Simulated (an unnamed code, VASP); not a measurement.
# One calculation of TiO2, two programs

POSCAR

```
TiO2
1.0
    0.0000000000      2.3968272579      2.3968272579
    2.3968272579      0.0000000000      2.3968272579
    2.3968272579      2.3968272579      0.0000000000
Ti O
1 2
Direct
    0.0000000000      0.0000000000      0.0000000000
    0.2500000000      0.2500000000      0.2500000000
    0.7500000000      0.7500000000      0.7500000000
```

INCAR.step1

```
SYSTEM = TiO2
PREC = Accurate
ENCUT = 1000
EDIFF = 1E-5
ISMEAR = 0
SIGMA = 0.01
LREAL = .FALSE.
LASPH = .TRUE.
NELM = 120
ALGO = Normal
ISIF = 2
LWAVE = .TRUE.
LCHARG = .FALSE.
NBANDS = 19
GGA = PE
GGA_COMPAT = .FALSE.
```

INCAR.step2

```
SYSTEM = TiO2
PREC = Accurate
ENCUT = 1000
EDIFF = 1E-6
ISMEAR = 0
SIGMA = 0.01
LREAL = .FALSE.
LASPH = .TRUE.
NELM = 120
ALGO = Normal
ISIF = 2
LWAVE = .FALSE.
LCHARG = .FALSE.
GGA = PE
LHFCALC = .TRUE.
AEXX = 0.4
HFSCREEN = 0.3
PRECFOCK = Normal
NBANDS = 19
ISTART = 1
GGA_COMPAT = .FALSE.
```

The input KPOINTS:

```
Automatic mesh
0
G
  4 4 4
  0 0 0
```

Input for the unnamed code:

```yaml
crystal:
  lattice:
    - [0.0, 2.3968272579, 2.3968272579]
    - [2.3968272579, 0.0, 2.3968272579]
    - [2.3968272579, 2.3968272579, 0.0]
  atoms:
    - { symbol: Ti, position: [0.0, 0.0, 0.0] }
    - { symbol: O, position: [0.25, 0.25, 0.25] }
    - { symbol: O, position: [0.75, 0.75, 0.75] }
kpoints:
  mp_grid: { grid: [4, 4, 4] }
hamiltonian:
  xc: { exchange: pbe, correlation: pbe, exx: { coeff: 0.4, omega: 0.3 } }
scf:
  occupations: { method: fixed }
  n_extra_bands: 4
output:
  forces: true
  stress: true
  eigenvalues: true
```

Alike in both runs: task single point; functional PBE-based screened hybrid with a share of 0.4 of exact exchange and HFSCREEN = 0.3; k mesh 4 × 4 × 4; no spin polarisation.

|  | VASP | unnamed code |
| --- | --- | --- |
| version | VASP 6.6.1 | unnamed code |
| potentials or method | VASP PAW PBE potentials, release 64 (Ti_sv, O_h) | plane waves |
| plane-wave cutoff (eV) | 1000 | 420 |
| occupations | gaussian, width 0.01 eV | fixed |
| valence electrons in the cell | 24 | 24 |

```tsv
	VASP	unnamed code	unnamed code less VASP
gap on the k mesh at the Fermi level (eV)	3.22	3.25	+0.031
```

VASP's potentials were made for PBE, not for PBE-based screened hybrid. The unnamed code's warnings: stress exchange threshold loose, stress scf threshold loose.

The k mesh is coarse, so the values compare programs but aren't converged.

Cost of the runs:

|  | unnamed code | VASP |
| --- | --- | --- |
| wall time | 6.4 s | not given |
| run on | 4 threads | 1 core |
| processor | Arm Neoverse N1 | Intel Xeon Platinum 8488C (Sapphire Rapids) |
| launch command | `dft run input.yaml --threads 4 --pin off --max-ram 3686MiB --backend cpu --events-out ev --progress --plain --runs-dir out` | `mpirun -np 1 vasp_std > vasp.out` |

Each time is that of a single run on a shared host, so it is rough. A time includes anything else that the run computed. The unnamed code was a development build. These times show the scale of the cost.
